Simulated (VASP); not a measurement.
# CaIrN2: single point with PBE+D4

Crystal: CaIrN2.

```xyz
4
Lattice="1.6317 0.9420 4.9531 -1.6317 0.9420 4.9531 0.0000 -1.8841 4.9531" Properties=species:S:1:pos:R:3 pbc="T T T"
Ca    0.0000    0.0000    0.0000
Ir    0.0000    0.0000    7.4297
N     0.0000    0.0000   11.4120
N     0.0000    0.0000    3.4474
```

```
Program                : VASP 6.6.1
Task                   : single point
Functional             : PBE
Dispersion             : D4
Potentials or basis    : VASP PAW PBE potentials, release 64 (Ca_sv, Ir, N)
Cutoff                 : 600 eV
k mesh                 : 10 × 10 × 10, shifted
Occupations            : fermi-dirac, width 0.1 eV
Spin                   : no spin polarisation
Dipole correction      : no
Further INCAR settings : ALGO = Normal; EDIFF = 1e-06; NBANDS = 22
```

```
Pressure                   : 1.3 GPa
Largest force              : 0.056 eV/Å
Band gap on the k mesh     : zero (an odd number of electrons rules out a gap without spin polarisation)
Dispersion energy per atom : -0.349 eV
```

Forces in eV/Å, atoms in the order of the input:
```
Ca   0.000  0.000  0.000
Ir   0.000  0.000  0.000
N    0.000  0.000 -0.056
N    0.000  0.000  0.056
```

Stress tensor (GPa, compression positive):
```
1.41 0.00 0.00
0.00 1.41 0.00
0.00 0.00 0.99
```

Levels at points of the mesh, in eV from the Fermi level:
```csv
k point,band 11,band 12,band 13,band 14,band 15,band 16,band 17,band 18
"(0.05, 0.05, 0.05)",-2.43,-1.31,-1.31,-0.96,-0.28,3.03,3.03,3.98
```

Run time: 110 s on 1 thread of Intel(R) Xeon(R) 6975P-C (Granite Rapids), with other jobs on the host, peak memory 0.36 GiB.

Caveat: spin-orbit coupling is left out, which moves the levels of the heavy elements; an odd number of electrons without spin polarisation forces a metal; a magnetic or distorted state may lie lower.
